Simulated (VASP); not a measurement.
# HgTe in VASP: relaxation of the atoms with PBE

Aim: the relaxation of the atoms of HgTe with PBE.

Everything below comes from runs of VASP 6.6.1. Logs are shortened: lines on timing, memory, paths and dates and some standing lists are left out, and cuts for length are marked.

## 1. The cell of the first run

The cell holds a slab with vacuum, 6 atoms: a = 4.702 Å, b = 4.702 Å, c = 23.638 Å, α = 90.00°, β = 90.00°, γ = 120.00°.

## 2. Relaxation of the atoms, PBE

File INCAR:

```
SYSTEM = HgTe
ALGO = Normal ; DIPOL = 0.5 0.5 0.500
EDIFF = 1E-6 ; EDIFFG = -0.02
ENCUT = 520 ; GGA = PE
IBRION = 2 ; IDIPOL = 3
ISIF = 2 ; ISMEAR = 0
LASPH = .TRUE. ; LCHARG = .FALSE.
LDIPOL = .TRUE. ; LREAL = .FALSE.
LWAVE = .FALSE. ; NELM = 80
NSW = 80 ; PREC = Accurate
SIGMA = 0.1
```

File KPOINTS:

```
k-points
0
G
  9 9 1
  0 0 0
```

File POSCAR:

```
HgTe
1.0
    4.7019744853      0.0000000000      0.0000000000
   -2.3509872426      4.0720293522      0.0000000000
    0.0000000000      0.0000000000     23.6380787044
Hg Te
3 3
Direct
    0.3333333333      0.6666666667      0.3172846700
    0.6666666667      0.3333333333      0.4796982967
    0.0000000000      0.0000000000      0.6421119234
    0.6666666667      0.3333333333      0.3578880766
    0.0000000000      0.0000000000      0.5203017033
    0.3333333333      0.6666666667      0.6827153300
```

Potentials or basis: VASP PAW PBE potentials, release 64 (Hg, Te).

Command:

```bash
cat potpaw_PBE.64/Hg/POTCAR potpaw_PBE.64/Te/POTCAR > POTCAR
mpirun -np 1 vasp_std > vasp.out
```

OUTCAR:

```text
SYSTEM = HgTe
   EDIFF = 1E-6
   EDIFFG = -0.02
   ENCUT = 520
   GGA = PE
   IBRION = 2
   ISIF = 2
   ISMEAR = 0
   LASPH = .TRUE.
   LREAL = .FALSE.
   NELM = 80
   NSW = 80
   PREC = Accurate

 ion  position               nearest neighbor table
   1  0.333  0.667  0.317-   4 2.88   4 2.88   4 2.88
   2  0.667  0.333  0.480-   5 2.88   5 2.88   5 2.88   4 2.88
   3  0.000  0.000  0.642-   6 2.88   6 2.88   6 2.88   5 2.88
   4  0.667  0.333  0.358-   1 2.88   1 2.88   1 2.88   2 2.88
   5  0.000  0.000  0.520-   2 2.88   2 2.88   2 2.88   3 2.88
   6  0.333  0.667  0.683-   3 2.88   3 2.88   3 2.88

  LATTYP: Found a hexagonal cell.
 ALAT       =     4.7019744853
 C/A-ratio  =     5.0272664767

  Lattice vectors:

 A1 = (   4.7019744853,   0.0000000000,   0.0000000000)
 A2 = (  -2.3509872426,   4.0720293522,   0.0000000000)
 A3 = (   0.0000000000,   0.0000000000,  23.6380787044)

Analysis of symmetry for initial positions (statically):
=====================================================================
 Subroutine PRICEL returns:
 Original cell was already a primitive cell.

 Routine SETGRP: Setting up the symmetry group for a
 hexagonal supercell.

 Subroutine GETGRP returns: Found  6 space group operations
 (whereof  6 operations were pure point group operations)
 out of a pool of 24 trial point group operations.

The static configuration has the point symmetry C_3v.

Analysis of symmetry for dynamics (positions and initial velocities):
=====================================================================
 Subroutine PRICEL returns:
 Original cell was already a primitive cell.

 Routine SETGRP: Setting up the symmetry group for a
 hexagonal supercell.

 Subroutine GETGRP returns: Found  6 space group operations
 (whereof  6 operations were pure point group operations)
 out of a pool of 24 trial point group operations.

The dynamic configuration has the point symmetry C_3v.

 Subroutine INISYM returns: Found  6 space group operations
 (whereof  6 operations are pure point group operations),
 and found     1 'primitive' translations

----------------------------------------------------------------------------------------

                                     Primitive cell

  volume of cell :     452.5883

  direct lattice vectors                    reciprocal lattice vectors
     4.701974485  0.000000000  0.000000000     0.212676611  0.122788899  0.000000000
    -2.350987243  4.072029352  0.000000000     0.000000000  0.245577798  0.000000000
     0.000000000  0.000000000 23.638078704     0.000000000  0.000000000  0.042304623

  length of vectors
     4.701974485  4.701974485 23.638078704     0.245577798  0.245577798  0.042304623

  position of ions in fractional coordinates (direct lattice)
     0.333333333  0.666666667  0.317284670
     0.666666667  0.333333333  0.479698297
     0.000000000  0.000000000  0.642111923
     0.666666667  0.333333333  0.357888077
     0.000000000  0.000000000  0.520301703
     0.333333333  0.666666667  0.682715330

  ion indices of the primitive-cell ions
   primitive index   ion index
                 1           1
                 2           2
                 3           3
                 4           4
                 5           5
                 6           6

----------------------------------------------------------------------------------------

 KPOINTS: k-points

Automatic generation of k-mesh.
 Grid dimensions read from file:
 generate k-points for:    9    9    1

 Generating k-lattice:

  Cartesian coordinates                     Fractional coordinates (reciprocal lattice)
     0.023630735  0.013643211  0.000000000     0.111111111  0.000000000  0.000000000
     0.000000000  0.027286422  0.000000000     0.000000000  0.111111111  0.000000000
     0.000000000  0.000000000  0.042304623     0.000000000  0.000000000  1.000000000

  Length of vectors
     0.027286422  0.027286422  0.042304623

  Shift w.r.t. Gamma in fractional coordinates (k-lattice)
     0.000000000  0.000000000  0.000000000

 Subroutine IBZKPT returns following result:
 ===========================================

 Found     12 irreducible k-points:

 Following reciprocal coordinates:
            Coordinates               Weight
  0.000000  0.000000  0.000000      1.000000
  0.111111  0.000000  0.000000      6.000000
  0.222222 -0.000000  0.000000      6.000000
  0.333333 -0.000000  0.000000      6.000000
  0.444444 -0.000000  0.000000      6.000000
  0.111111  0.111111  0.000000      6.000000
  0.222222  0.111111  0.000000     12.000000
  0.333333  0.111111  0.000000     12.000000
  0.444444  0.111111  0.000000      6.000000
  0.222222  0.222222  0.000000      6.000000
  0.333333  0.222222  0.000000     12.000000
  0.333333  0.333333  0.000000      2.000000
   k-points           NKPTS =     12   k-points in BZ     NKDIM =     12   number of bands    NBANDS=     32
   number of dos      NEDOS =    301   number of ions     NIONS =      6
   total plane-waves  NPLWV = 233280
   dimension x,y,z NGX =    36 NGY =   36 NGZ =  180
   dimension x,y,z NGXF=    72 NGYF=   72 NGZF=  360
   ions per type =               3   3
   NGX,Y,Z   is equivalent  to a cutoff of  12.73, 12.73, 12.66 a.u.
   NGXF,Y,Z  is equivalent  to a cutoff of  25.46, 25.46, 25.32 a.u.
 SYSTEM =  HgTe
   PREC   = accura    normal or accurate (medium, high low for compatibility)
   ISTART =      0    job   : 0-new  1-cont  2-samecut
   ICHARG =      2    charge: 1-file 2-atom 10-const
   ISPIN  =      1    spin polarized calculation?
   LNONCOLLINEAR =      F non collinear calculations
   LSORBIT =      F    spin-orbit coupling
   LASPH  =      T    aspherical Exc in radial PAW
   ENCUT  =  520.0 eV  38.22 Ry    6.18 a.u.   8.74  8.74 43.95*2*pi/ulx,y,z
   NELM   =     80;   NELMIN=  2; NELMDL= -5     # of ELM steps
   EDIFF  = 0.1E-05   stopping-criterion for ELM
   LREAL  =      F    real-space projection
   EDIFFG = -.2E-01   stopping-criterion for IOM
   NSW    =     80    number of steps for IOM
   IBRION =      2    ionic relax: 0-MD 1-quasi-New 2-CG
   NFREE  =      1    steps in history (QN), initial steepest desc. (CG)
   ISIF   =      2    stress and relaxation
   ISYM   =      2    0-nonsym 1-usesym 2-fastsym
   POTIM  = 0.5000    time-step for ionic-motion
   TEBEG  =    0.0;   TEEND  =   0.0 temperature during run
   PSTRESS=    0.0 pullay stress
   NELECT =      54.0000    total number of electrons
   NUPDOWN=      -1.0000    fix difference up-down
   EMIN   =  10.00;   EMAX   =-10.00  energy-range for DOS
   EFERMI =   0.00;   METHOD = LEGACY
   ISMEAR =     0;   SIGMA  =   0.10  broadening in eV -4-tet -1-fermi 0-gaus
   EFERMI_NEDOS =   21; number of points for ismear=-14 and -15
   IALGO  =     38    algorithm
   IMIX   =      4    mixing-type and parameters
     AMIX     =   0.40;   BMIX     =  1.00
     AMIX_MAG =   1.60;   BMIX_MAG =  1.00
  volume/ion in A,a.u.               =      75.43       509.04
  Fermi-wavevector in a.u.,A,eV,Ry     =   0.805944  1.523014  8.837610  0.649546
  Thomas-Fermi vector in A             =   1.914284
   LORBIT       =      0    0 simple, 1 ext, 2 COOP (PROOUT), +10 PAW based schemes
   GGA     = PE    functional components
   LHFCALC =     F    Hartree Fock is set to
   AEXX    =    0.0000 exact exchange contribution
   IVDW    =     0    specifies the selected vdW correction
   LEPSILON=     F    determine dielectric tensor
   LRPA    =     F    only Hartree local field effects (RPA)
 conjugate gradient relaxation of ions
 non-spin polarized calculation
 Gauss-broadening in eV      SIGMA  =   0.10
  energy-cutoff  :      520.00
  volume of cell :      452.59
 maximum number of plane-waves:     12212
 NGX is ok and might be reduce to    36
   NGX = 17   NGY = 17   NGZ = 87

 dipolmoment           0.000000      0.000000     -0.063974 electrons x Angstroem

--------------------------------------- Ionic step        1  -------------------------------------------

 number of electron      54.0000000 magnetization

 Free energy of the ion-electron system (eV)
  ---------------------------------------------------
  ext. energy  EPLUGINS =         0.00000000
  ---------------------------------------------------
  free energy    TOTEN  =       -10.01159445 eV

  energy without entropy =       -9.99679482  energy(sigma->0) =      -10.00419463

------------------------ aborting loop because EDIFF is reached ----------------------------------------

  FORCE on cell =-STRESS in cart. coord.  units (eV):
  Direction    XX          YY          ZZ          XY          YZ          ZX
  --------------------------------------------------------------------------------------
  -------------------------------------------------------------------------------------
  Total       -0.9874477     -0.9874477      0.9458199     -0.0000000      0.0000000      0.0000000
  in kB       -3.4955968     -3.4955968      3.3482331     -0.0000000      0.0000000      0.0000000
  external PRESSURE =      -1.2143202 kB  Pullay stress =       0.0000000 kB
[... 101 lines left out ...]
  FREE ENERGIE OF THE ION-ELECTRON SYSTEM (eV)
  ---------------------------------------------------
  free  energy   TOTEN  =       -10.2083684937 eV

  energy  without entropy=      -10.1997048736  energy(sigma->0) =      -10.20403668

[... ionic steps 4 to 9 ...]

--------------------------------------- Ionic step       10  -------------------------------------------

 number of electron      54.0000000 magnetization

------------------------ aborting loop because EDIFF is reached ----------------------------------------
[... 75 lines left out ...]
--------------------------------------- Ionic step       12  -------------------------------------------

 number of electron      53.9999999 magnetization

 dipolmoment           0.000000      0.000000      0.202335 electrons x Angstroem

 Free energy of the ion-electron system (eV)
  ---------------------------------------------------
  ext. energy  EPLUGINS =         0.00000000
  ---------------------------------------------------
  free energy    TOTEN  =       -10.24797221 eV

  energy without entropy =      -10.23989713  energy(sigma->0) =      -10.24393467

 E-fermi :  -1.2204     XC(G=0):  -4.5145

 val. band max:       -1.2526624600   @ k =   0.1111   0.0000   0.0000
 cond. band min:      -1.2179778788   @ k =   0.1111   0.0000   0.0000
 fundamental gap:      0.0346845812
 Fermi energy:        -1.2204303768

 k-point     1 :       0.0000    0.0000    0.0000
  band No.  band energies     occupation
      1     -13.4841      2.00000
      2     -12.6003      2.00000
      3     -11.8159      2.00000
      4      -9.2980      2.00000
      5      -9.2980      2.00000
      6      -8.6485      2.00000
[... 409 lines left out ...]
     31       2.1892      0.00000
     32       3.3914      0.00000

------------------------ aborting loop because EDIFF is reached ----------------------------------------

 vacuum level on the upper side and lower side of the slab       (xc-potential included)         0.929        -0.941

  FORCE on cell =-STRESS in cart. coord.  units (eV):
  Direction    XX          YY          ZZ          XY          YZ          ZX
  --------------------------------------------------------------------------------------
  -------------------------------------------------------------------------------------
  Total        1.1485046      1.1485046     -0.1078372      0.0000000      0.0000000      0.0000000
  in kB        4.0657436      4.0657436     -0.3817472      0.0000000      0.0000000      0.0000000
  external PRESSURE =       2.5832467 kB  Pullay stress =       0.0000000 kB
[... 21 lines left out ...]
  FREE ENERGIE OF THE ION-ELECTRON SYSTEM (eV)
  ---------------------------------------------------
  free  energy   TOTEN  =       -10.2479722067 eV

  energy  without entropy=      -10.2398971343  energy(sigma->0) =      -10.24393467

 reached required accuracy - stopping structural energy minimisation

 vacuum level on the upper side and lower side of the slab         4.432         2.520
```

Wall time 20 min (1 thread of AMD EPYC 9R45 (Zen 5), shared host); peak memory 0.61 GiB.

What came out:

```
Free energy                  : -10.2480 eV
Energy gained by relaxing    : 39.4 meV/atom
Ionic steps                  : 12
Largest force after relaxing : 0.012 eV/Å
Band gap on the k mesh       : zero (bands 27 and 28 overlap by 0.16 eV)
```

Forces on the atoms (eV/Å):
```
Hg   0.000  0.000  0.006
Hg   0.000  0.000 -0.003
Hg   0.000  0.000  0.007
Te   0.000  0.000  0.003
Te   0.000  0.000  0.000
Te   0.000  0.000 -0.012
```

The path:
```
step  energy change (eV)  largest force (eV/Å)  pressure (GPa)
   1              0.0000                0.7860           -0.12
   2             -0.0670                0.6628           -0.08
   3             -0.1968                0.3413            0.12
   4             -0.1699                0.2519            0.60
   5             -0.2240                0.1396            0.35
   6             -0.2255                0.1142            0.31
   7             -0.2255                0.1079            0.30
   8             -0.2292                0.0970            0.30
   9             -0.2347                0.0463            0.28
  10             -0.2348                0.0414            0.28
  11             -0.2355                0.0303            0.27
  12             -0.2364                0.0125            0.26
```

Final structure:
```yaml
crystal:
  lattice:
    - [4.70197, 0.00000, 0.00000]
    - [-2.35099, 4.07203, 0.00000]
    - [0.00000, 0.00000, 23.63808]
  atoms:
    - { symbol: Hg, position: [0.33333, 0.66667, 0.32604] }
    - { symbol: Hg, position: [0.66667, 0.33333, 0.48212] }
    - { symbol: Hg, position: [0.00000, 0.00000, 0.64838] }
    - { symbol: Te, position: [0.66667, 0.33333, 0.34615] }
    - { symbol: Te, position: [0.00000, 0.00000, 0.51501] }
    - { symbol: Te, position: [0.33333, 0.66667, 0.68230] }
```

Levels at points of the mesh, in eV from the Fermi level:
| k point | band 23 | band 24 | band 25 | band 26 | band 27 | band 28 | band 29 | band 30 | band 31 | band 32 |
| --- | --- | --- | --- | --- | --- | --- | --- | --- | --- | --- |
| (0.00, 0.00, 0.00) | -1.25 | -0.80 | -0.56 | -0.56 | 0.16 | 0.16 | 0.19 | 0.67 | 2.71 | 3.97 |

Caveat: spin-orbit coupling is left out, which moves the levels of the heavy elements.

The gap in the log of VASP goes by the Fermi energy; the results here count the filled bands.